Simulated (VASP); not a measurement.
Set up this calculation in VASP 6.6.1, as the native input.

| Item | Value |
| --- | --- |
| Task | relaxation of cell and atoms |
| Functional | PBE |
| Potentials or basis | VASP PAW PBE potentials, release 64 (Hf_pv, Al, N) |
| Cutoff | 600 eV |
| k mesh | 6 × 6 × 6 |
| Occupations | gaussian, width 0.1 eV |
| Spin | no spin polarisation |
| Dipole correction | no |
| Further INCAR settings | ALGO = Normal; EDIFF = 1e-06; IBRION = 2; EDIFFG = -0.04; NSW = 90; ISIF = 3 |

The structure of Hf3AlN4 lies in POSCAR:

```
Hf3AlN4
1.0
   -2.4362208100      2.4362208100      4.8724416100
    2.4362208100     -2.4362208100      4.8724416100
    2.4362208100      2.4362208100     -4.8724416100
Hf Al N
3 1 4
Direct
    0.7500000000      0.2500000000      0.5000000000
    0.2500000000      0.7500000000      0.5000000000
    0.5000000000      0.5000000000      0.0000000000
    0.0000000000      0.0000000000      0.0000000000
    0.5000000000      0.0000000000      0.5000000000
    0.0000000000      0.5000000000      0.5000000000
    0.2500000000      0.2500000000      0.0000000000
    0.7500000000      0.7500000000      0.0000000000
```

One way to write it, as run:

INCAR

```
  ALGO = Normal
  EDIFF = 1E-6
  EDIFFG = -0.04
  ENCUT = 600
  GGA = PE
  IBRION = 2
  ISIF = 3
  ISMEAR = 0
  LASPH = True
  LCHARG = False
  LREAL = False
  LWAVE = False
  NELM = 80
  NSW = 90
  PREC = Accurate
  SIGMA = 0.1
```

KPOINTS

```
k-points
0
Gamma
  6 6 6
```

Potentials or basis: VASP PAW PBE potentials, release 64 (Hf_pv, Al, N).

Command:

```sh
$ cat potpaw_PBE.64/Hf_pv/POTCAR potpaw_PBE.64/Al/POTCAR potpaw_PBE.64/N/POTCAR > POTCAR
$ mpirun -np 1 vasp_std > vasp.out
```

Results of the run:

```
Relaxed volume                        : 11.07 Å³/atom
Relaxed cell                          : a = 5.441 Å, b = 5.441 Å, c = 5.441 Å, α = 131.46°, β = 131.46°, γ = 71.08°
Space group after relaxing (to 0.1 Å) : I4/mmm (No. 139)
Energy gained by relaxing             : 502.9 meV/atom
Ionic steps                           : 11
Pressure after relaxing               : 0.2 GPa
Largest force after relaxing          : 0.033 eV/Å
Band gap on the k mesh                : zero (an odd number of electrons rules out a gap without spin polarisation)
```

Caveat: the volume moved by over 15 % at a fixed basis, so the end points are rough; spin-orbit coupling is left out, which moves the levels of the heavy elements; an odd number of electrons without spin polarisation forces a metal; a magnetic or distorted state may lie lower.

Wall time 8.9 min on 1 thread of Intel(R) Xeon(R) 6975P-C (Granite Rapids) (shared host), peak memory 0.43 GiB.
